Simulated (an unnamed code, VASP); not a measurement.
**One calculation of YbSe2, two programs**

```
Yb Se
1.0
     2.40798    1.39025    3.93258
    -2.40798    1.39025    3.93258
     0.00000   -2.78050    3.93258
Yb Se
1 2
Direct
  0.00000 0.00000 0.00000
  0.25001 0.25001 0.25001
  0.74999 0.74999 0.74999
```

Alike in both runs: task single point; functional LDA; k mesh 8 × 8 × 8; occupations gaussian, width 0.05 eV; collinear spin.

|  | VASP | unnamed code |
| --- | --- | --- |
| version | VASP 6.6.1 | unnamed code |
| potentials or method | VASP PAW PBE potentials, release 64 (Yb, Se) | scalar-relativistic, plane waves, PAW |
| plane-wave cutoff (eV) | 520 | 420 |
| valence electrons in the cell | 36 | 56 |

The unnamed code gave:

| Property | Result |
| --- | --- |
| gap on the k mesh at the Fermi level (eV) | none |
| pressure (GPa) | -4.9 |
| net moment per atom (μB) | 0.00 |

Problem. What did VASP give for the same quantities?

Solution. gap on the k mesh at the Fermi level (eV): none; pressure (GPa): -5.0; net moment per atom (μB): 0.00.

VASP's potentials were made for PBE, not for LDA. LDA's correlation is that of Perdew and Zunger in VASP and of Perdew and Wang (1992) in the unnamed code. A gap of «none» marks a metal or a gap that the smearing closes. VASP's potentials hold 36 valence electrons a cell and the unnamed code's 56, so a difference there can come from the potentials and not from the codes. The unnamed code's warnings: seeded moment not kept.

Neither program's run includes spin-orbit coupling.

Cost of the runs:

|  | VASP | unnamed code |
| --- | --- | --- |
| wall time | not given | 17 s |
| run on | 1 core | 2 threads |
| processor | Intel Xeon 8481C | Arm Neoverse V1 |
| launch command | `mpirun -np 1 vasp_std > vasp.out` | `dft run input.yaml --threads 2 --pin off --max-ram 2662MiB --backend cpu --events-out ev --progress --plain --runs-dir out` |

Each run was timed once on a host shared with other jobs, which can slow it. A run may also have computed things that aren't shown. The unnamed code was a development build. These times show the scale of the cost.
